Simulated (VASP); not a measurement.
# LuSi2N (P4mm) in VASP: notebook

Runs on LuSi2N. Level: PBE. Tasks: single point.

Program: VASP 6.6.1. These are calculated values, not measurements. Logs are shortened: lines on timing, memory, paths and dates and some standing lists are left out, and cuts for length are marked.

**1. The cell of the first run**

Symmetry: P4mm, No. 99, tetragonal system. Conventional cell: a = 3.386 Å, b = 3.386 Å, c = 5.593 Å, α = 90.00°, β = 90.00°, γ = 90.00°. Within 3.2 Å of Lu (site symmetry 4mm) lie 4 N at 2.41 Å and 6 Si at 2.79 to 3.14 Å. Within 2.4 Å of Si (site symmetry 4mm) lie 1 N at 1.81 Å. Si (site symmetry 4mm) has 8 Si at 2.51 to 3.39 Å and 2 Lu at 2.79 to 2.81 Å and 4 N at 3.52 Å within 3.6 Å. N (site symmetry 4mm) has 1 Si at 1.81 Å and 4 Lu at 2.41 Å within 2.5 Å.

The cell was generated, and may not be a known phase.

**2. Single point, PBE**

Input file INCAR:

```
SYSTEM = LuSi2N
ALGO     = Normal         ! electronic algorithm
EDIFF    = 1E-6           ! SCF threshold, eV
ENCUT    = 600            ! plane-wave cutoff, eV
GGA      = PE             ! functional
GGA_COMPAT= .False.      
ISIF     = 2              ! what is computed and relaxed
ISMEAR   = 0              ! smearing method
LASPH    = .True.         ! aspherical terms in the spheres
LCHARG   = .False.        ! write CHGCAR
LREAL    = .False.        ! projectors in reciprocal space
LWAVE    = .False.        ! write WAVECAR
NBANDS   = 27             ! bands
NELM     = 120            ! most SCF steps
PREC     = Accurate       ! precision mode
SIGMA    = 0.1            ! smearing width, eV
```

Input file KPOINTS:

```
k-points
0
Gamma
  6 6 4
  0 0 0
```

Input file POSCAR:

```
LuSi2N
1.0
    3.3862130067      0.0000000000      0.0000000000
    0.0000000000      3.3862130067      0.0000000000
    0.0000000000      0.0000000000      5.5927709558
Lu Si N
1 2 1
Direct
    0.5000000000      0.5000000000      0.6537722297
    0.0000000000      0.0000000000      0.2892931209
    0.5000000000      0.5000000000      0.1518977224
    0.0000000000      0.0000000000      0.6131380271
```

Potentials or basis: VASP PAW PBE potentials, release 64 (Lu, Si, N).

The run is started by

```sh
$ cat potpaw_PBE.64/Lu/POTCAR potpaw_PBE.64/Si/POTCAR potpaw_PBE.64/N/POTCAR > POTCAR
$ mpirun -np 1 vasp_std > vasp.out
```

OUTCAR:

```text
SYSTEM = LuSi2N
   EDIFF = 1E-6
   ENCUT = 600
   GGA = PE
   ISIF = 2
   ISMEAR = 0
   LASPH = .True.
   LREAL = .False.
   NELM = 120
   PREC = Accurate

 ion  position               nearest neighbor table
   1  0.500  0.500  0.654-   4 2.41   4 2.41   4 2.41   4 2.41   3 2.79   3 2.81   2 3.14   2 3.14
                             2 3.14   2 3.14
   2  0.000  0.000  0.289-   4 1.81   3 2.51   3 2.51   3 2.51   3 2.51   1 3.14   1 3.14   1 3.14
                             1 3.14
   3  0.500  0.500  0.152-   2 2.51   2 2.51   2 2.51   2 2.51   1 2.79   1 2.81
   4  0.000  0.000  0.613-   2 1.81   1 2.41   1 2.41   1 2.41   1 2.41

  LATTYP: Found a simple tetragonal cell.
 ALAT       =     3.3862130067
 C/A-ratio  =     1.6516299904

  Lattice vectors:

 A1 = (   3.3862130067,   0.0000000000,   0.0000000000)
 A2 = (   0.0000000000,   3.3862130067,   0.0000000000)
 A3 = (   0.0000000000,   0.0000000000,   5.5927709558)

Analysis of symmetry for initial positions (statically):
=====================================================================
 Subroutine PRICEL returns:
 Original cell was already a primitive cell.

 Routine SETGRP: Setting up the symmetry group for a
 simple tetragonal supercell.

 Subroutine GETGRP returns: Found  8 space group operations
 (whereof  8 operations were pure point group operations)
 out of a pool of 16 trial point group operations.

The static configuration has the point symmetry C_4v.

Analysis of symmetry for dynamics (positions and initial velocities):
=====================================================================
 Subroutine PRICEL returns:
 Original cell was already a primitive cell.

 Routine SETGRP: Setting up the symmetry group for a
 simple tetragonal supercell.

 Subroutine GETGRP returns: Found  8 space group operations
 (whereof  8 operations were pure point group operations)
 out of a pool of 16 trial point group operations.

The dynamic configuration has the point symmetry C_4v.

 Subroutine INISYM returns: Found  8 space group operations
 (whereof  8 operations are pure point group operations),
 and found     1 'primitive' translations

----------------------------------------------------------------------------------------

                                     Primitive cell

  volume of cell :      64.1292

  direct lattice vectors                    reciprocal lattice vectors
     3.386213007  0.000000000  0.000000000     0.295315149  0.000000000  0.000000000
     0.000000000  3.386213007  0.000000000     0.000000000  0.295315149  0.000000000
     0.000000000  0.000000000  5.592770956     0.000000000  0.000000000  0.178802245

  length of vectors
     3.386213007  3.386213007  5.592770956     0.295315149  0.295315149  0.178802245

  position of ions in fractional coordinates (direct lattice)
     0.500000000  0.500000000  0.653772230
     0.000000000  0.000000000  0.289293121
     0.500000000  0.500000000  0.151897722
     0.000000000  0.000000000  0.613138027

  ion indices of the primitive-cell ions
   primitive index   ion index
                 1           1
                 2           2
                 3           3
                 4           4

----------------------------------------------------------------------------------------

 KPOINTS: k-points

Automatic generation of k-mesh.
 Grid dimensions read from file:
 generate k-points for:    6    6    4

 Generating k-lattice:

  Cartesian coordinates                     Fractional coordinates (reciprocal lattice)
     0.049219192  0.000000000  0.000000000     0.166666667  0.000000000  0.000000000
     0.000000000  0.049219192  0.000000000     0.000000000  0.166666667  0.000000000
     0.000000000  0.000000000  0.044700561     0.000000000  0.000000000  0.250000000

  Length of vectors
     0.049219192  0.049219192  0.044700561

  Shift w.r.t. Gamma in fractional coordinates (k-lattice)
     0.000000000  0.000000000  0.000000000

 Subroutine IBZKPT returns following result:
 ===========================================

 Found     30 irreducible k-points:

 Following reciprocal coordinates:
            Coordinates               Weight
  0.000000  0.000000  0.000000      1.000000
  0.166667  0.000000  0.000000      4.000000
  0.333333  0.000000  0.000000      4.000000
  0.500000  0.000000  0.000000      2.000000
  0.166667  0.166667  0.000000      4.000000
  0.333333  0.166667  0.000000      8.000000
[... 16 lines left out ...]
  0.333333  0.000000  0.500000      4.000000
  0.500000  0.000000  0.500000      2.000000
 [... further k-points ...]
   k-points           NKPTS =     30   k-points in BZ     NKDIM =     30   number of bands    NBANDS=     27
   number of dos      NEDOS =    301   number of ions     NIONS =      4
   total plane-waves  NPLWV =  37632
   dimension x,y,z NGX =    28 NGY =   28 NGZ =   48
   dimension x,y,z NGXF=    56 NGYF=   56 NGZF=   96
   ions per type =               1   2   1
   NGX,Y,Z   is equivalent  to a cutoff of  13.75, 13.75, 14.27 a.u.
   NGXF,Y,Z  is equivalent  to a cutoff of  27.49, 27.49, 28.54 a.u.
 SYSTEM =  LuSi2N
   PREC   = accura    normal or accurate (medium, high low for compatibility)
   ISTART =      0    job   : 0-new  1-cont  2-samecut
   ICHARG =      2    charge: 1-file 2-atom 10-const
   ISPIN  =      1    spin polarized calculation?
   LNONCOLLINEAR =      F non collinear calculations
   LSORBIT =      F    spin-orbit coupling
   LASPH  =      T    aspherical Exc in radial PAW
   ENCUT  =  600.0 eV  44.10 Ry    6.64 a.u.   6.76  6.76 11.17*2*pi/ulx,y,z
   NELM   =    120;   NELMIN=  2; NELMDL= -5     # of ELM steps
   EDIFF  = 0.1E-05   stopping-criterion for ELM
   LREAL  =      F    real-space projection
   EDIFFG = 0.1E-04   stopping-criterion for IOM
   NSW    =      0    number of steps for IOM
   IBRION =     -1    ionic relax: 0-MD 1-quasi-New 2-CG
   NFREE  =      0    steps in history (QN), initial steepest desc. (CG)
   ISIF   =      2    stress and relaxation
   ISYM   =      2    0-nonsym 1-usesym 2-fastsym
   POTIM  = 0.5000    time-step for ionic-motion
   TEBEG  =    0.0;   TEEND  =   0.0 temperature during run
   PSTRESS=    0.0 pullay stress
   NELECT =      38.0000    total number of electrons
   NUPDOWN=      -1.0000    fix difference up-down
   EMIN   =  10.00;   EMAX   =-10.00  energy-range for DOS
   EFERMI =   0.00;   METHOD = LEGACY
   ISMEAR =     0;   SIGMA  =   0.10  broadening in eV -4-tet -1-fermi 0-gaus
   EFERMI_NEDOS =   21; number of points for ismear=-14 and -15
   IALGO  =     38    algorithm
   IMIX   =      4    mixing-type and parameters
     AMIX     =   0.40;   BMIX     =  1.00
     AMIX_MAG =   1.60;   BMIX_MAG =  1.00
  volume/ion in A,a.u.               =      16.03       108.19
  Fermi-wavevector in a.u.,A,eV,Ry     =   1.375047  2.598462 25.725269  1.890754
  Thomas-Fermi vector in A             =   2.500418
   LORBIT       =      0    0 simple, 1 ext, 2 COOP (PROOUT), +10 PAW based schemes
   GGA     = PE    functional components
   LHFCALC =     F    Hartree Fock is set to
   AEXX    =    0.0000 exact exchange contribution
   IVDW    =     0    specifies the selected vdW correction
   LEPSILON=     F    determine dielectric tensor
   LRPA    =     F    only Hartree local field effects (RPA)
 non-spin polarized calculation
 Gauss-broadening in eV      SIGMA  =   0.10
  energy-cutoff  :      600.00
  volume of cell :       64.13
 maximum number of plane-waves:      2166
 NGX is ok and might be reduce to    28

 number of electron      38.0000009 magnetization

 Free energy of the ion-electron system (eV)
  ---------------------------------------------------
  ext. energy  EPLUGINS =         0.00000000
  ---------------------------------------------------
  free energy    TOTEN  =       -26.02661659 eV

  energy without entropy =      -26.01784756  energy(sigma->0) =      -26.02223207

 E-fermi :   5.8004     XC(G=0): -10.9522

 val. band max:        5.7695220264   @ k =   0.1667   0.0000   0.2500
 cond. band min:       5.8393150712   @ k =   0.0000   0.0000   0.0000
 fundamental gap:      0.0697930448
 Fermi energy:         5.8004342952

 k-point     1 :       0.0000    0.0000    0.0000
  band No.  band energies     occupation
      1     -50.1004      2.00000
      2     -20.9133      2.00000
      3     -20.6548      2.00000
      4     -20.6548      2.00000
      5      -9.6456      2.00000
      6      -5.2433      2.00000
[... 19 lines left out ...]
     26      10.9876      0.00000
     27      11.1954      0.00000

 k-point     2 :       0.1667    0.0000    0.0000
  band No.  band energies     occupation
      1     -50.0969      2.00000
      2     -20.9030      2.00000
      3     -20.7634      2.00000
      4     -20.6422      2.00000
      5      -9.4083      2.00000
      6      -4.9454      2.00000
[... 19 lines left out ...]
     26      11.9668      0.00000
     27      12.0641      0.00000

 k-point     3 :       0.3333    0.0000    0.0000
  band No.  band energies     occupation
      1     -50.0899      2.00000
      2     -20.9754      2.00000
      3     -20.8788      2.00000
      4     -20.6167      2.00000
      5      -8.8985      2.00000
      6      -4.1044      2.00000
[... 19 lines left out ...]
     26      12.0756      0.00000
     27      12.5973      0.00000

 k-point     4 :       0.5000    0.0000    0.0000
  band No.  band energies     occupation
      1     -50.0864      2.00000
      2     -21.0754      2.00000
      3     -20.8687      2.00000
      4     -20.6039      2.00000
      5      -8.6183      2.00000
      6      -3.1501      2.00000
[... 19 lines left out ...]
     26      11.7343      0.00000
     27      12.0490      0.00000
[... 516 lines left out ...]
      4     -20.6421      2.00000
      5      -9.3516      2.00000
      6      -5.0469      2.00000
[... 19 lines left out ...]
     26      12.1069      0.00000
     27      12.5301      0.00000

 k-point    23 :       0.3333    0.0000    0.5000
  band No.  band energies     occupation
      1     -50.0899      2.00000
      2     -20.9752      2.00000
      3     -20.8828      2.00000
      4     -20.6166      2.00000
      5      -8.8662      2.00000
      6      -4.1225      2.00000
[... 19 lines left out ...]
     26      12.1479      0.00000
     27      13.3784      0.00000

 k-point    24 :       0.5000    0.0000    0.5000
  band No.  band energies     occupation
      1     -50.0864      2.00000
      2     -21.0751      2.00000
      3     -20.8725      2.00000
      4     -20.6038      2.00000
      5      -8.6021      2.00000
      6      -2.7303      2.00000
[... 19 lines left out ...]
     26      12.3451      0.00000
     27      12.5002      0.00000

 [... further k-points ...]

------------------------ aborting loop because EDIFF is reached ----------------------------------------

  FORCE on cell =-STRESS in cart. coord.  units (eV):
  Direction    XX          YY          ZZ          XY          YZ          ZX
  --------------------------------------------------------------------------------------
  -------------------------------------------------------------------------------------
  Total       -1.0571538     -1.0571538      3.8251224      0.0000000      0.0000000      0.0000000
  in kB      -26.4115055    -26.4115055     95.5653238      0.0000000      0.0000000      0.0000000
  external PRESSURE =      14.2474376 kB  Pullay stress =       0.0000000 kB

 VOLUME and BASIS-vectors are now :
 -----------------------------------------------------------------------------
  energy-cutoff  :      600.00
  volume of cell :       64.13
      direct lattice vectors                 reciprocal lattice vectors
     3.386213007  0.000000000  0.000000000     0.295315149  0.000000000  0.000000000
     0.000000000  3.386213007  0.000000000     0.000000000  0.295315149  0.000000000
     0.000000000  0.000000000  5.592770956     0.000000000  0.000000000  0.178802245

 POSITION                                       TOTAL-FORCE (eV/Angst)
 -----------------------------------------------------------------------------------
      1.69311      1.69311      3.65640         0.000000     -0.000000      0.114509
      0.00000      0.00000      1.61795         0.000000     -0.000000      0.425827
      1.69311      1.69311      0.84953         0.000000      0.000000     -0.315526
      0.00000      0.00000      3.42914         0.000000     -0.000000     -0.224810
 -----------------------------------------------------------------------------------
    total drift:                                0.000000      0.000000     -0.000567

  FREE ENERGIE OF THE ION-ELECTRON SYSTEM (eV)
  ---------------------------------------------------
  free  energy   TOTEN  =       -26.0266165867 eV

  energy  without entropy=      -26.0178475557  energy(sigma->0) =      -26.02223207
```

Wall time 2 min (1 thread of Intel Xeon 8481C, shared host); peak memory 0.23 GiB.

Results:

```yaml
Free_energy: -26.0266 eV
Pressure: 1.4 GPa
Largest_force: 0.426 eV/Å
Band_gap_on_the_k_mesh: zero (bands 19 and 20 overlap by 3.57 eV)
```

Forces in eV/Å, atoms in the order of the input:
```
Lu   0.000  0.000  0.115
Si   0.000  0.000  0.426
Si   0.000  0.000 -0.316
N    0.000  0.000 -0.225
```

Stress tensor (GPa, compression positive):
```
-2.64  0.00  0.00
 0.00 -2.64  0.00
 0.00  0.00  9.56
```

Levels at points of the mesh, in eV from the Fermi level:
```csv
k point,band 17,band 18,band 19,band 20,band 21,band 22
"(0.00, 0.00, 0.00)",-0.77,0.04,0.11,0.11,0.22,3.55
"(0.50, 0.00, 0.00)",-3.73,-1.31,1.99,2.09,2.54,2.80
"(0.50, 0.50, 0.00)",-3.02,-2.36,-2.36,0.49,0.49,0.73
"(0.00, 0.00, 0.50)",-2.41,-0.24,-0.24,0.21,1.64,3.27
"(0.50, 0.00, 0.50)",-3.38,-2.13,1.21,1.56,2.36,3.02
"(0.50, 0.50, 0.50)",-2.72,-2.72,-2.19,-1.57,2.80,2.80
```

Caveat: the stress differs along the axes, from -3 to 10 GPa; spin-orbit coupling is left out, which moves the levels of the heavy elements.

**3. Single point, PBE**

This run uses another cell than the first one, of 16.36 Å³/atom.

Input file INCAR:

```
PREC = Accurate
ENCUT = 600
EDIFF = 1E-6
ISMEAR = 0
SIGMA = 0.1
LREAL = False
LASPH = True
NELM = 120
ALGO = Normal
ISIF = 2
LWAVE = False
LCHARG = False
GGA = PE
NBANDS = 27
GGA_COMPAT = False
```

Input file KPOINTS:

```
regular mesh
0
Gamma
  6 6 4
```

Input file POSCAR:

```
LuSi2N
1.0
    3.3327435793      0.0000000000      0.0000000000
    0.0000000000      3.3327435793      0.0000000000
    0.0000000000      0.0000000000      5.8903811706
Lu Si N
1 2 1
Direct
    0.5000000000      0.5000000000      0.6549733442
    0.0000000000      0.0000000000      0.2988728874
    0.5000000000      0.5000000000      0.1494749680
    0.0000000000      0.0000000000      0.6047799005
```

Potentials or basis: VASP PAW PBE potentials, release 64 (Lu, Si, N).

The run is started by

```sh
$ cat potpaw_PBE.64/Lu/POTCAR potpaw_PBE.64/Si/POTCAR potpaw_PBE.64/N/POTCAR > POTCAR
$ mpirun -np 1 vasp_std > vasp.out
```

Run time: 1.7 min. Hardware: 1 thread of Intel Xeon (Emerald Rapids), shared host; peak memory 0.23 GiB.

The run converged. Its results:

```
Free energy            : -26.1612 eV
Pressure               : 0.3 GPa
Largest force          : 0.047 eV/Å
Band gap on the k mesh : zero (bands 19 and 20 overlap by 3.31 eV)
```

Forces on the atoms (eV/Å):
```
Lu   0.000  0.000  0.035
Si   0.000  0.000 -0.047
Si   0.000  0.000  0.034
N    0.000  0.000 -0.022
```

Stress tensor (GPa, compression positive):
```
0.23 0.00 0.00
0.00 0.23 0.00
0.00 0.00 0.35
```

Levels at points of the mesh, in eV from the Fermi level:
```tsv
k point	band 17	band 18	band 19	band 20	band 21	band 22
(0.00, 0.00, 0.00)	-1.55	-0.25	0.06	0.06	0.20	3.02
(0.50, 0.00, 0.00)	-4.07	-1.81	1.62	2.30	2.42	2.62
(0.50, 0.50, 0.00)	-3.23	-2.84	-2.84	0.36	0.41	0.41
(0.00, 0.00, 0.50)	-2.65	-0.16	-0.16	-0.15	1.74	3.21
(0.50, 0.00, 0.50)	-3.94	-2.39	0.66	1.87	2.50	2.89
(0.50, 0.50, 0.50)	-3.04	-3.04	-2.69	-1.54	2.24	2.24
```

Caveat: spin-orbit coupling is left out, which moves the levels of the heavy elements.

The gap in the log of VASP goes by the Fermi energy; the results here count the filled bands.